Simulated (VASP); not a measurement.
# Ga3Bi2N3 (P4mm) in VASP: single point with PBE

Aim: the single point of Ga3Bi2N3 with PBE.

Program: VASP 6.6.1. These are calculated values, not measurements. Logs are shortened: lines on timing, memory, paths and dates and some standing lists are left out, and cuts for length are marked.

### 1 The cell of the first run

Symmetry: P4mm, No. 99, tetragonal system. Conventional cell: a = 4.303 Å, b = 4.303 Å, c = 7.719 Å, α = 90.00°, β = 90.00°, γ = 90.00°. Within 2.9 Å of Ga (site symmetry 4mm) lie 4 N at 2.16 Å and 4 Ga at 2.83 Å. Within 2.6 Å of Ga (site symmetry 2mm) lie 3 N at 1.99 to 2.24 Å. Bi (site symmetry 2mm) has 1 N at 2.24 Å and 4 Bi at 3.04 Å within 3.1 Å. N (site symmetry 4mm) has 4 Ga at 2.24 Å within 3.0 Å. N (site symmetry 2mm) has 3 Ga at 1.99 to 2.16 Å and 1 Bi at 2.24 Å within 2.6 Å.

The cell was generated, and may not be a known phase.

### 2 Single point, PBE

INCAR reads:

```
ALGO = Normal
EDIFF = 1E-6
ENCUT = 600
GGA = PE
GGA_COMPAT = F
ISIF = 2
ISMEAR = 0
LASPH = T
LCHARG = F
LREAL = F
LWAVE = F
NBANDS = 52
NELM = 120
PREC = Accurate
SIGMA = 0.15
```

KPOINTS reads:

```
k-points
0
Gamma
  3 3 2
```

POSCAR reads:

```
Ga3Bi2N3
1.0
    4.3030365172      0.0000000000      0.0000000000
    0.0000000000      4.3030365172      0.0000000000
    0.0000000000      0.0000000000      7.7192138650
Ga Bi N
3 2 3
Direct
    0.0000000000      0.0000000000      0.4878195756
    0.5000000000      0.0000000000      0.2500794361
    0.0000000000      0.5000000000      0.2500794361
    0.5000000000      0.0000000000      0.7990325972
    0.0000000000      0.5000000000      0.7990325972
    0.5000000000      0.5000000000      0.1690794157
    0.5000000000      0.0000000000      0.5084147261
    0.0000000000      0.5000000000      0.5084147261
```

Potentials or basis: VASP PAW PBE potentials, release 64 (Ga_d, Bi_d, N).

The run is started by

```sh
cat potpaw_PBE.64/Ga_d/POTCAR potpaw_PBE.64/Bi_d/POTCAR potpaw_PBE.64/N/POTCAR > POTCAR
mpirun -np 1 vasp_std > vasp.out
```

OUTCAR:

```text
EDIFF = 1E-6
   ENCUT = 600
   GGA = PE
   ISIF = 2
   ISMEAR = 0
   LASPH = T
   LREAL = F
   NELM = 120
   PREC = Accurate

 ion  position               nearest neighbor table
   1  0.000  0.000  0.488-   7 2.16   8 2.16   8 2.16   7 2.16   3 2.83   2 2.83   2 2.83   3 2.83
                             5 3.22   4 3.22   4 3.22   5 3.22
   2  0.500  0.000  0.250-   7 1.99   6 2.24   6 2.24   1 2.83   1 2.83
   3  0.000  0.500  0.250-   8 1.99   6 2.24   6 2.24   1 2.83   1 2.83
   4  0.500  0.000  0.799-   7 2.24   5 3.04   5 3.04   5 3.04   5 3.04   1 3.22   1 3.22
   5  0.000  0.500  0.799-   8 2.24   4 3.04   4 3.04   4 3.04   4 3.04   1 3.22   1 3.22
   6  0.500  0.500  0.169-   2 2.24   3 2.24   2 2.24   3 2.24
   7  0.500  0.000  0.508-   2 1.99   1 2.16   1 2.16   4 2.24
   8  0.000  0.500  0.508-   3 1.99   1 2.16   1 2.16   5 2.24

  LATTYP: Found a simple tetragonal cell.
 ALAT       =     4.3030365172
 C/A-ratio  =     1.7938992231

  Lattice vectors:

 A1 = (   4.3030365172,   0.0000000000,   0.0000000000)
 A2 = (   0.0000000000,   4.3030365172,   0.0000000000)
 A3 = (   0.0000000000,   0.0000000000,   7.7192138650)

Analysis of symmetry for initial positions (statically):
=====================================================================
 Subroutine PRICEL returns:
 Original cell was already a primitive cell.

 Routine SETGRP: Setting up the symmetry group for a
 simple tetragonal supercell.

 Subroutine GETGRP returns: Found  8 space group operations
 (whereof  8 operations were pure point group operations)
 out of a pool of 16 trial point group operations.

The static configuration has the point symmetry C_4v.

Analysis of symmetry for dynamics (positions and initial velocities):
=====================================================================
 Subroutine PRICEL returns:
 Original cell was already a primitive cell.

 Routine SETGRP: Setting up the symmetry group for a
 simple tetragonal supercell.

 Subroutine GETGRP returns: Found  8 space group operations
 (whereof  8 operations were pure point group operations)
 out of a pool of 16 trial point group operations.

The dynamic configuration has the point symmetry C_4v.

 Subroutine INISYM returns: Found  8 space group operations
 (whereof  8 operations are pure point group operations),
 and found     1 'primitive' translations

----------------------------------------------------------------------------------------

                                     Primitive cell

  volume of cell :     142.9299

  direct lattice vectors                    reciprocal lattice vectors
     4.303036517  0.000000000  0.000000000     0.232394031  0.000000000  0.000000000
     0.000000000  4.303036517  0.000000000     0.000000000  0.232394031  0.000000000
     0.000000000  0.000000000  7.719213865     0.000000000  0.000000000  0.129546871

  length of vectors
     4.303036517  4.303036517  7.719213865     0.232394031  0.232394031  0.129546871

  position of ions in fractional coordinates (direct lattice)
     0.000000000  0.000000000  0.487819576
     0.500000000  0.000000000  0.250079436
     0.000000000  0.500000000  0.250079436
     0.500000000  0.000000000  0.799032597
     0.000000000  0.500000000  0.799032597
     0.500000000  0.500000000  0.169079416
     0.500000000  0.000000000  0.508414726
     0.000000000  0.500000000  0.508414726

  ion indices of the primitive-cell ions
   primitive index   ion index
                 1           1
                 2           2
                 3           3
                 4           4
                 5           5
                 6           6
                 7           7
                 8           8

----------------------------------------------------------------------------------------

 KPOINTS: k-points

Automatic generation of k-mesh.
 Grid dimensions read from file:
 generate k-points for:    3    3    2

 Generating k-lattice:

  Cartesian coordinates                     Fractional coordinates (reciprocal lattice)
     0.077464677  0.000000000  0.000000000     0.333333333  0.000000000  0.000000000
     0.000000000  0.077464677  0.000000000     0.000000000  0.333333333  0.000000000
     0.000000000  0.000000000  0.064773435     0.000000000  0.000000000  0.500000000

  Length of vectors
     0.077464677  0.077464677  0.064773435

  Shift w.r.t. Gamma in fractional coordinates (k-lattice)
     0.000000000  0.000000000  0.000000000

 Subroutine IBZKPT returns following result:
 ===========================================

 Found      6 irreducible k-points:

 Following reciprocal coordinates:
            Coordinates               Weight
  0.000000  0.000000  0.000000      1.000000
  0.333333  0.000000  0.000000      4.000000
  0.333333  0.333333  0.000000      4.000000
  0.000000  0.000000  0.500000      1.000000
  0.333333  0.000000  0.500000      4.000000
  0.333333  0.333333  0.500000      4.000000
   k-points           NKPTS =      6   k-points in BZ     NKDIM =      6   number of bands    NBANDS=     52
   number of dos      NEDOS =    301   number of ions     NIONS =      8
   total plane-waves  NPLWV =  82944
   dimension x,y,z NGX =    36 NGY =   36 NGZ =   64
   dimension x,y,z NGXF=    72 NGYF=   72 NGZF=  128
   ions per type =               3   2   3
   NGX,Y,Z   is equivalent  to a cutoff of  13.91, 13.91, 13.78 a.u.
   NGXF,Y,Z  is equivalent  to a cutoff of  27.82, 27.82, 27.57 a.u.
 SYSTEM =  unknown system
   PREC   = accura    normal or accurate (medium, high low for compatibility)
   ISTART =      0    job   : 0-new  1-cont  2-samecut
   ICHARG =      2    charge: 1-file 2-atom 10-const
   ISPIN  =      1    spin polarized calculation?
   LNONCOLLINEAR =      F non collinear calculations
   LSORBIT =      F    spin-orbit coupling
   LASPH  =      T    aspherical Exc in radial PAW
   ENCUT  =  600.0 eV  44.10 Ry    6.64 a.u.   8.59  8.59 15.42*2*pi/ulx,y,z
   NELM   =    120;   NELMIN=  2; NELMDL= -5     # of ELM steps
   EDIFF  = 0.1E-05   stopping-criterion for ELM
   LREAL  =      F    real-space projection
   EDIFFG = 0.1E-04   stopping-criterion for IOM
   NSW    =      0    number of steps for IOM
   IBRION =     -1    ionic relax: 0-MD 1-quasi-New 2-CG
   NFREE  =      0    steps in history (QN), initial steepest desc. (CG)
   ISIF   =      2    stress and relaxation
   ISYM   =      2    0-nonsym 1-usesym 2-fastsym
   POTIM  = 0.5000    time-step for ionic-motion
   TEBEG  =    0.0;   TEEND  =   0.0 temperature during run
   PSTRESS=    0.0 pullay stress
   NELECT =      84.0000    total number of electrons
   NUPDOWN=      -1.0000    fix difference up-down
   EMIN   =  10.00;   EMAX   =-10.00  energy-range for DOS
   EFERMI =   0.00;   METHOD = LEGACY
   ISMEAR =     0;   SIGMA  =   0.15  broadening in eV -4-tet -1-fermi 0-gaus
   EFERMI_NEDOS =   21; number of points for ismear=-14 and -15
   IALGO  =     38    algorithm
   IMIX   =      4    mixing-type and parameters
     AMIX     =   0.40;   BMIX     =  1.00
     AMIX_MAG =   1.60;   BMIX_MAG =  1.00
  volume/ion in A,a.u.               =      17.87       120.57
  Fermi-wavevector in a.u.,A,eV,Ry     =   1.371282  2.591348 25.584603  1.880415
  Thomas-Fermi vector in A             =   2.496993
   LORBIT       =      0    0 simple, 1 ext, 2 COOP (PROOUT), +10 PAW based schemes
   GGA     = PE    functional components
   LHFCALC =     F    Hartree Fock is set to
   AEXX    =    0.0000 exact exchange contribution
   IVDW    =     0    specifies the selected vdW correction
   LEPSILON=     F    determine dielectric tensor
   LRPA    =     F    only Hartree local field effects (RPA)
 non-spin polarized calculation
 Gauss-broadening in eV      SIGMA  =   0.15
  energy-cutoff  :      600.00
  volume of cell :      142.93
 maximum number of plane-waves:      4783
 NGX is ok and might be reduce to    36

 number of electron      84.0000039 magnetization

 Free energy of the ion-electron system (eV)
  ---------------------------------------------------
  ext. energy  EPLUGINS =         0.00000000
  ---------------------------------------------------
  free energy    TOTEN  =       -35.93034869 eV

  energy without entropy =      -35.89468939  energy(sigma->0) =      -35.91251904

 E-fermi :   5.9332     XC(G=0): -10.5792

 val. band max:        5.9086595481   @ k =   0.3333   0.3333   0.5000
 cond. band min:       6.3127753301   @ k =   0.3333   0.0000   0.5000
 fundamental gap:      0.4041157820
 Fermi energy:         5.9332338489

 k-point     1 :       0.0000    0.0000    0.0000
  band No.  band energies     occupation
      1     -17.2295      2.00000
      2     -17.0914      2.00000
      3     -16.9991      2.00000
      4     -16.9249      2.00000
      5     -16.9249      2.00000
      6     -16.8010      2.00000
[... 44 lines left out ...]
     51      11.2571      0.00000
     52      11.2571      0.00000

 k-point     2 :       0.3333    0.0000    0.0000
  band No.  band energies     occupation
      1     -17.0459      2.00000
      2     -17.0120      2.00000
      3     -16.9009      2.00000
      4     -16.8893      2.00000
      5     -16.8846      2.00000
      6     -16.8655      2.00000
[... 44 lines left out ...]
     51      11.5429      0.00000
     52      13.2951      0.00000

 k-point     3 :       0.3333    0.3333    0.0000
  band No.  band energies     occupation
      1     -17.1220      2.00000
      2     -17.0010      2.00000
      3     -16.9433      2.00000
      4     -16.9037      2.00000
      5     -16.8509      2.00000
      6     -16.7991      2.00000
[... 44 lines left out ...]
     51      12.3194      0.00000
     52      12.3985      0.00000

 k-point     4 :       0.0000    0.0000    0.5000
  band No.  band energies     occupation
      1     -17.2295      2.00000
      2     -17.0911      2.00000
      3     -16.9991      2.00000
      4     -16.9249      2.00000
      5     -16.9249      2.00000
      6     -16.8008      2.00000
[... 44 lines left out ...]
     51      11.3592      0.00000
     52      12.5018      0.00000

 k-point     5 :       0.3333    0.0000    0.5000
  band No.  band energies     occupation
      1     -17.0459      2.00000
      2     -17.0118      2.00000
      3     -16.9008      2.00000
      4     -16.8893      2.00000
      5     -16.8846      2.00000
      6     -16.8653      2.00000
[... 44 lines left out ...]
     51      11.5017      0.00000
     52      12.6164      0.00000

 k-point     6 :       0.3333    0.3333    0.5000
  band No.  band energies     occupation
      1     -17.1219      2.00000
      2     -17.0009      2.00000
      3     -16.9433      2.00000
      4     -16.9037      2.00000
      5     -16.8509      2.00000
      6     -16.7989      2.00000
[... 44 lines left out ...]
     51      12.1183      0.00000
     52      12.6797      0.00000

------------------------ aborting loop because EDIFF is reached ----------------------------------------

  FORCE on cell =-STRESS in cart. coord.  units (eV):
  Direction    XX          YY          ZZ          XY          YZ          ZX
  --------------------------------------------------------------------------------------
  -------------------------------------------------------------------------------------
  Total       -0.0631462     -0.0631462      0.0460440      0.0000000      0.0000000     -0.0000000
  in kB       -0.7078388     -0.7078388      0.5161313      0.0000000      0.0000000     -0.0000000
  external PRESSURE =      -0.2998487 kB  Pullay stress =       0.0000000 kB

 VOLUME and BASIS-vectors are now :
 -----------------------------------------------------------------------------
  energy-cutoff  :      600.00
  volume of cell :      142.93
      direct lattice vectors                 reciprocal lattice vectors
     4.303036517  0.000000000  0.000000000     0.232394031  0.000000000  0.000000000
     0.000000000  4.303036517  0.000000000     0.000000000  0.232394031  0.000000000
     0.000000000  0.000000000  7.719213865     0.000000000  0.000000000  0.129546871

 POSITION                                       TOTAL-FORCE (eV/Angst)
 -----------------------------------------------------------------------------------
      0.00000      0.00000      3.76558        -0.000000      0.000000      0.020031
      2.15152      0.00000      1.93042        -0.000000      0.000000      0.024716
      0.00000      2.15152      1.93042        -0.000000     -0.000000      0.024716
      2.15152      0.00000      6.16790        -0.000000      0.000000     -0.007013
      0.00000      2.15152      6.16790         0.000000     -0.000000     -0.007013
      2.15152      2.15152      1.30516        -0.000000     -0.000000     -0.037149
      2.15152      0.00000      3.92456        -0.000000      0.000000     -0.009143
      0.00000      2.15152      3.92456        -0.000000      0.000000     -0.009143
 -----------------------------------------------------------------------------------
    total drift:                                0.000000      0.000000     -0.000219

  FREE ENERGIE OF THE ION-ELECTRON SYSTEM (eV)
  ---------------------------------------------------
  free  energy   TOTEN  =       -35.9303486870 eV

  energy  without entropy=      -35.8946893912  energy(sigma->0) =      -35.91251904
```

Wall time 2 min (1 thread of Intel Xeon (Emerald Rapids), shared host); peak memory 0.29 GiB.

Results:

| Quantity | Value |
| --- | --- |
| Free energy | -35.9303 eV |
| Pressure | 0.0 GPa |
| Largest force | 0.037 eV/Å |
| Band gap on the k mesh | zero (bands 42 and 43 overlap by 0.43 eV) |

Forces on the atoms (eV/Å):
```
Ga   0.000  0.000  0.020
Ga   0.000  0.000  0.025
Ga   0.000  0.000  0.025
Bi   0.000  0.000 -0.007
Bi   0.000  0.000 -0.007
N    0.000  0.000 -0.037
N    0.000  0.000 -0.009
N    0.000  0.000 -0.009
```

Caveat: the k points lie up to 0.49 Å⁻¹ apart; spin-orbit coupling is left out, which moves the levels of the heavy elements.

The gap in the log of VASP goes by the Fermi energy; the results here count the filled bands.